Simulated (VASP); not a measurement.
# Bi (R-3m) in VASP: a series of runs, part 2 of 2

VASP 6.6.1. Earlier steps stand in the parts before.

### Step 3. Relaxation of cell and atoms, r2SCAN

This run uses another cell than the first one, of 35.07 Å³/atom.

POSCAR

```
Bi
1.0
    2.2675000000      1.3091417354      3.9380000000
   -2.2675000000      1.3091417354      3.9380000000
    0.0000000000     -2.6182834708      3.9380000000
Bi
2
Direct
    0.7660000000      0.7660000000      0.7660000000
    0.2340000000      0.2340000000      0.2340000000
```

INCAR.step1

```
SYSTEM = Bi
ALGO     = Normal         ! electronic algorithm
EDIFF    = 1E-4           ! SCF threshold, eV
ENCUT    = 600            ! plane-wave cutoff, eV
GGA      = PE             ! functional
ISMEAR   = -1             ! smearing method
LASPH    = .True.         ! aspherical terms in the spheres
LCHARG   = .False.        ! write CHGCAR
LREAL    = .False.        ! projectors in reciprocal space
LWAVE    = .True.         ! write WAVECAR
NELM     = 80             ! most SCF steps
PREC     = Accurate       ! precision mode
SIGMA    = 0.05           ! smearing width, eV
```

INCAR.step2

```
SYSTEM = Bi
ALGO     = Normal         ! electronic algorithm
EDIFF    = 1E-6           ! SCF threshold, eV
EDIFFG   = -0.01          ! ionic threshold
ENCUT    = 600            ! plane-wave cutoff, eV
IBRION   = 2              ! ionic algorithm
ISIF     = 3              ! what is computed and relaxed
ISMEAR   = -1             ! smearing method
ISTART   = 1            
LASPH    = .True.         ! aspherical terms in the spheres
LCHARG   = .False.        ! write CHGCAR
LMIXTAU  = .True.       
LREAL    = .False.        ! projectors in reciprocal space
LWAVE    = .False.        ! write WAVECAR
METAGGA  = R2SCAN         ! meta-GGA
NELM     = 80             ! most SCF steps
NSW      = 60             ! ionic steps
PREC     = Accurate       ! precision mode
SIGMA    = 0.05           ! smearing width, eV
```

KPOINTS

```
k-points
0
Gamma
  7 7 7
  0 0 0
```

Potentials or basis: VASP PAW PBE potentials, release 64 (Bi_d).

Run with:

```
> cat potpaw_PBE.64/Bi_d/POTCAR > POTCAR
> cp INCAR.step1 INCAR
> mpirun -np 1 vasp_std > vasp.out
> cp INCAR.step2 INCAR
> mpirun -np 1 vasp_std > vasp.out
```

OUTCAR:

```text
SYSTEM = Bi
   EDIFF = 1E-6
   EDIFFG = -0.01
   ENCUT = 600
   IBRION = 2
   ISIF = 3
   ISMEAR = -1
   ISTART = 1
   LASPH = .True.
   LREAL = .False.
   METAGGA = R2SCAN
   NELM = 80
   NSW = 60
   PREC = Accurate

 ion  position               nearest neighbor table
   1  0.766  0.766  0.766-   2 3.06   2 3.06   2 3.06   2 3.52   2 3.52   2 3.52
   2  0.234  0.234  0.234-   1 3.06   1 3.06   1 3.06   1 3.52   1 3.52   1 3.52

  LATTYP: Found a trigonal (rhomboedric) cell.
 ALAT       =     4.7289800521
 COS(alpha) =     0.5401781303

  Lattice vectors:

 A1 = (   2.2675000000,   1.3091417354,   3.9380000000)
 A2 = (  -2.2675000000,   1.3091417354,   3.9380000000)
 A3 = (   0.0000000000,  -2.6182834708,   3.9380000000)

Analysis of symmetry for initial positions (statically):
=====================================================================
 Subroutine PRICEL returns:
 Original cell was already a primitive cell.

 Routine SETGRP: Setting up the symmetry group for a
 trigonal (rhombohedral) supercell.

 Subroutine GETGRP returns: Found 12 space group operations
 (whereof 12 operations were pure point group operations)
 out of a pool of 12 trial point group operations.

The static configuration has the point symmetry D_3d.

Analysis of symmetry for dynamics (positions and initial velocities):
=====================================================================
 Subroutine PRICEL returns:
 Original cell was already a primitive cell.

 Routine SETGRP: Setting up the symmetry group for a
 trigonal (rhombohedral) supercell.

 Subroutine GETGRP returns: Found 12 space group operations
 (whereof 12 operations were pure point group operations)
 out of a pool of 12 trial point group operations.

The dynamic configuration has the point symmetry D_3d.

 Subroutine INISYM returns: Found 12 space group operations
 (whereof 12 operations are pure point group operations),
 and found     1 'primitive' translations

[... 131 lines left out ...]
   NGX = 19   NGY = 19   NGZ = 19

--------------------------------------- Ionic step        1  -------------------------------------------

 number of electron      30.0000001 magnetization

 Free energy of the ion-electron system (eV)
  ---------------------------------------------------
  ext. energy  EPLUGINS =         0.00000000
  ---------------------------------------------------
  free energy    TOTEN  =      -117.01025981 eV

  energy without entropy =     -117.00943398  energy(sigma->0) =     -117.00984690

------------------------ aborting loop because EDIFF is reached ----------------------------------------

  FORCE on cell =-STRESS in cart. coord.  units (eV):
  Direction    XX          YY          ZZ          XY          YZ          ZX
  --------------------------------------------------------------------------------------
  -------------------------------------------------------------------------------------
  Total        0.4924896      0.4924896      0.5894125      0.0000000     -0.0000000      0.0000000
  in kB       11.2498490     11.2498490     13.4638420      0.0000000     -0.0000000      0.0000000
  external PRESSURE =      11.9878466 kB  Pullay stress =       0.0000000 kB
[... 89 lines left out ...]
  FREE ENERGIE OF THE ION-ELECTRON SYSTEM (eV)
  ---------------------------------------------------
  free  energy   TOTEN  =      -117.0164002513 eV

  energy  without entropy=     -117.0154629974  energy(sigma->0) =     -117.01593162

 E-fermi :   5.8502     XC(G=0):  -9.9769

 val. band max:        5.7835643481   @ k =   0.4286   0.2857   0.2857
 cond. band min:       5.9139359021   @ k =   0.4286  -0.0000   0.0000
 fundamental gap:      0.1303715540
 Fermi energy:         5.8501959818

 k-point     1 :       0.0000    0.0000    0.0000
  band No.  band energies     occupation
      1     -17.7879      2.00000
      2     -17.7879      2.00000
      3     -17.6310      2.00000
      4     -17.6310      2.00000
      5     -17.6054      2.00000
      6     -17.4364      2.00000
[... 517 lines left out ...]
     18       9.6802      0.00000
     19      11.2355      0.00000

 [... further k-points ...]

[... ionic steps 4 to 7 ...]

--------------------------------------- Ionic step        8  -------------------------------------------

 number of electron      29.9999999 magnetization

------------------------ aborting loop because EDIFF is reached ----------------------------------------
[... 67 lines left out ...]
--------------------------------------- Ionic step       10  -------------------------------------------

 number of electron      29.9999999 magnetization

 Free energy of the ion-electron system (eV)
  ---------------------------------------------------
  ext. energy  EPLUGINS =         0.00000000
  ---------------------------------------------------
  free energy    TOTEN  =      -117.01987801 eV

  energy without entropy =     -117.01808730  energy(sigma->0) =     -117.01898265

 E-fermi :   5.9110     XC(G=0): -10.0201

 val. band max:        5.8318957642   @ k =   0.4286   0.2857   0.2857
 cond. band min:       5.9867610616   @ k =   0.4286  -0.0000   0.0000
 fundamental gap:      0.1548652975
 Fermi energy:         5.9110089377

 k-point     1 :       0.0000    0.0000    0.0000
  band No.  band energies     occupation
      1     -17.7212      2.00000
      2     -17.7212      2.00000
      3     -17.5649      2.00000
      4     -17.5649      2.00000
      5     -17.5437      2.00000
      6     -17.3724      2.00000
[... 548 lines left out ...]
  FREE ENERGIE OF THE ION-ELECTRON SYSTEM (eV)
  ---------------------------------------------------
  free  energy   TOTEN  =      -117.0198780103 eV

  energy  without entropy=     -117.0180872981  energy(sigma->0) =     -117.01898265

 reached required accuracy - stopping structural energy minimisation
```

Wall time 20 min (1 thread of Intel Xeon 6975P-C (Granite Rapids), shared host); peak memory 0.29 GiB.

Results:

| Property | Result |
| --- | --- |
| Free energy | -117.0199 eV |
| Relaxed volume | 36.38 Å³/atom |
| Relaxed cell | a = 4.839 Å, b = 4.839 Å, c = 4.839 Å, α = 56.02°, β = 56.02°, γ = 56.02° |
| Space group after relaxing (to 0.1 Å) | R-3m (No. 166) |
| Energy gained by relaxing | 4.8 meV/atom |
| Ionic steps | 10 |
| Pressure after relaxing | 0.0 GPa |

Step by step:
```
step  energy change (eV)  largest force (eV/Å)  pressure (GPa)  volume (Å³)
   1              0.0000                0.0288            1.20        70.14
   2             -0.0040                0.1586           -0.72        72.84
   3             -0.0061                0.0889            0.01        71.81
   4             -0.0072                0.0717            0.00        71.96
   5             -0.0091                0.0140            0.03        72.39
   6             -0.0079                0.1215            0.15        73.25
   7             -0.0094                0.0306            0.06        72.68
   8             -0.0095                0.0097           -0.13        73.02
   9             -0.0096                0.0047           -0.06        72.90
  10             -0.0096                0.0006            0.03        72.76
```

Final structure:
```cif
data_structure
_symmetry_space_group_name_H-M 'P 1'
_symmetry_Int_Tables_number 1
_cell_length_a 4.8395
_cell_length_b 4.8395
_cell_length_c 4.8395
_cell_angle_alpha 56.024
_cell_angle_beta 56.024
_cell_angle_gamma 56.024
_cell_volume 72.76
loop_
_atom_site_label
_atom_site_type_symbol
_atom_site_fract_x
_atom_site_fract_y
_atom_site_fract_z
_atom_site_occupancy
Bi1 Bi 0.76781 0.76781 0.76781 1
Bi2 Bi 0.23219 0.23219 0.23219 1
```

Levels at points of the mesh, in eV from the Fermi level:
```tsv
k point	band 11	band 12	band 13	band 14	band 15	band 16	band 17	band 18	band 19
(0.00, 0.00, 0.00)	-13.55	-7.78	-1.69	-1.29	-1.29	2.38	2.94	2.94	6.11
```

Caveat: the PAW data sets were made with another functional, which shifts forces and pressure a little; spin-orbit coupling is left out, which moves the levels of the heavy elements. Zero-point motion and thermal expansion aren't in these numbers.

### Step 4. Single point, HF

This run uses another cell than the first one, of 35.07 Å³/atom.

POSCAR is that of step 3.

INCAR.step1

```
SYSTEM = Bi
ALGO     = Normal         ! electronic algorithm
EDIFF    = 1E-5           ! SCF threshold, eV
ENCUT    = 400            ! plane-wave cutoff, eV
GGA      = PE             ! functional
GGA_COMPAT= .FALSE.      
ISIF     = 2              ! what is computed and relaxed
ISMEAR   = -1             ! smearing method
LASPH    = .TRUE.         ! aspherical terms in the spheres
LREAL    = .FALSE.        ! projectors in reciprocal space
LWAVE    = .TRUE.         ! write WAVECAR
NBANDS   = 22             ! bands
NELM     = 120            ! most SCF steps
PREC     = Accurate       ! precision mode
SIGMA    = 0.05           ! smearing width, eV
```

INCAR.step2

```
SYSTEM = Bi
AEXX     = 1.0            ! exact-exchange fraction
AGGAC    = 0.0          
ALDAC    = 0.0          
ALGO     = Normal         ! electronic algorithm
EDIFF    = 1E-6           ! SCF threshold, eV
ENCUT    = 400            ! plane-wave cutoff, eV
GGA      = PE             ! functional
GGA_COMPAT= .FALSE.      
ISIF     = 2              ! what is computed and relaxed
ISMEAR   = -1             ! smearing method
ISTART   = 1            
LASPH    = .TRUE.         ! aspherical terms in the spheres
LCHARG   = .TRUE.         ! write CHGCAR
LELF     = .TRUE.         ! ELF
LHFCALC  = .TRUE.         ! exact exchange
LREAL    = .FALSE.        ! projectors in reciprocal space
LVHAR    = .TRUE.       
LWAVE    = .FALSE.        ! write WAVECAR
NBANDS   = 22             ! bands
NELM     = 120            ! most SCF steps
PREC     = Accurate       ! precision mode
PRECFOCK = Normal       
SIGMA    = 0.05           ! smearing width, eV
```

KPOINTS

```
k-points
0
G
  4 4 4
  0 0 0
```

Run with:

```
> cat potpaw_PBE.64/Bi_d/POTCAR > POTCAR
> cp INCAR.step1 INCAR
> mpirun -np 1 vasp_std > vasp.out
> cp INCAR.step2 INCAR
> mpirun -np 1 vasp_std > vasp.out
```

Run time: 13 min. Hardware: 1 thread of Intel Xeon 6975P-C (Granite Rapids), shared host; peak memory 0.18 GiB.

The run converged, but its numbers aren't listed here, since they failed a check.

Caveat: the k points lie up to 0.42 Å⁻¹ apart; the mesh shows a gap though the element is a metal; the PAW data sets were made with another functional, which shifts forces and pressure a little; spin-orbit coupling is left out, which moves the levels of the heavy elements.

### Step 5. Single point, r2SCAN50

This run uses another cell than the first one, of 35.07 Å³/atom.

POSCAR is that of step 4.

INCAR.step1

```
PREC = Accurate
ENCUT = 440
EDIFF = 1E-5
ISMEAR = -1
SIGMA = 0.05
LREAL = F
LASPH = T
NELM = 120
ALGO = Normal
ISIF = 2
LWAVE = T
NBANDS = 22
GGA = PE
GGA_COMPAT = F
```

INCAR.step2

```
PREC = Accurate
ENCUT = 440
EDIFF = 1E-6
ISMEAR = -1
SIGMA = 0.05
LREAL = F
LASPH = T
NELM = 120
ALGO = Normal
ISIF = 2
LWAVE = F
LCHARG = T
METAGGA = R2SCAN
LHFCALC = T
AEXX = 0.5
LMIXTAU = T
PRECFOCK = Normal
LELF = T
LVHAR = T
NBANDS = 22
ISTART = 1
GGA_COMPAT = F
```

KPOINTS

```
Automatic mesh
0
Gamma
  4 4 4
```

Run with:

```
> cat potpaw_PBE.64/Bi_d/POTCAR > POTCAR
> cp INCAR.step1 INCAR
> mpirun -np 1 vasp_std > vasp.out
> cp INCAR.step2 INCAR
> mpirun -np 1 vasp_std > vasp.out
```

Run time: 25 min. Hardware: 1 thread of Intel Xeon 6975P-C (Granite Rapids), shared host; peak memory 0.21 GiB.

The run converged, but its numbers aren't listed here, since they failed a check.

Caveat: the k points lie up to 0.42 Å⁻¹ apart; the mesh shows a gap though the element is a metal; the PAW data sets were made with another functional, which shifts forces and pressure a little; spin-orbit coupling is left out, which moves the levels of the heavy elements.

### Step 6. Single point, PBEsol+D4, non-collinear spin, zero start, spin-orbit coupling

This run uses another cell than the first one, of 35.07 Å³/atom.

INCAR

```
SYSTEM = Bi
PREC = Accurate
ENCUT = 520
EDIFF = 1E-6
ISMEAR = -1
SIGMA = 0.15
LREAL = .False.
LASPH = .True.
NELM = 150
ALGO = Normal
ISIF = 2
LWAVE = .False.
LCHARG = .False.
MAGMOM = 0 0 0 0 0 0
LORBIT = 11
LSORBIT = .True.
GGA_COMPAT = .False.
LORBMOM = .True.
GGA = PS
IVDW = 13
NBANDS = 42
```

KPOINTS

```
regular mesh
0
Gamma
  7 7 7
  0 0 0
```

POSCAR is that of step 5.

Potentials or basis: VASP PAW PBE potentials, release 64 (Bi_d).

Run with:

```
> cat potpaw_PBE.64/Bi_d/POTCAR > POTCAR
> mpirun -np 1 vasp_ncl > vasp.out
```

Run time: 2.3 min. Hardware: 1 thread of Intel Xeon Platinum 8488C (Sapphire Rapids), shared host; peak memory 0.46 GiB.

It converged, with:

- Free energy: -10.8109 eV
- Pressure: -0.7 GPa
- Largest force: 0.138 eV/Å
- Net moment: 0.00 μB per cell
- Valence electrons inside the program's atomic spheres: Bi 12.80
- Dispersion energy per atom: -0.284 eV

Forces in eV/Å, atoms in the order of the input:
```
Bi   0.000  0.000 -0.138
Bi   0.000  0.000  0.138
```

Stress tensor (GPa, compression positive):
```
-0.64  0.00  0.00
 0.00 -0.64  0.00
 0.00  0.00 -0.81
```

Moments on the atoms (μB; x, y, z):
```
Bi  0.00 0.00 0.00
Bi  0.00 0.00 0.00
```

Caveat: the PAW data sets were made with another functional, which shifts forces and pressure a little.

### Step 7. Summary

| task | level | spin | cell | cutoff (eV) | smearing | pressure (GPa) | largest force (eV/Å) |
| --- | --- | --- | --- | --- | --- | --- | --- |
| single point | r2SCAN | off | a = 4.844 Å, angles 56.0°, 2 atoms, atomic positions A | 520 | fermi-dirac 0.05 eV | 0.0 | 0.01 |
| relaxation of cell and atoms | r2SCAN | off | relaxed from a = 4.729 Å, angles 57.3°, 2 atoms, atomic positions B | 600 | fermi-dirac 0.05 eV | 0.0 | - |
| single point | PBEsol+D4 | non-collinear, zero start, SOC | a = 4.729 Å, angles 57.3°, 2 atoms, atomic positions B | 520 | fermi-dirac 0.15 eV | -0.7 | 0.14 |

Alike in all rows: potentials or basis VASP PAW PBE potentials, release 64 (Bi_d); k mesh 7 × 7 × 7.

Caveats: the PAW data sets were made with another functional, which shifts forces and pressure a little; spin-orbit coupling is left out, which moves the levels of the heavy elements (at least some runs).

Absolute energies hang on the potentials; compare differences alone.
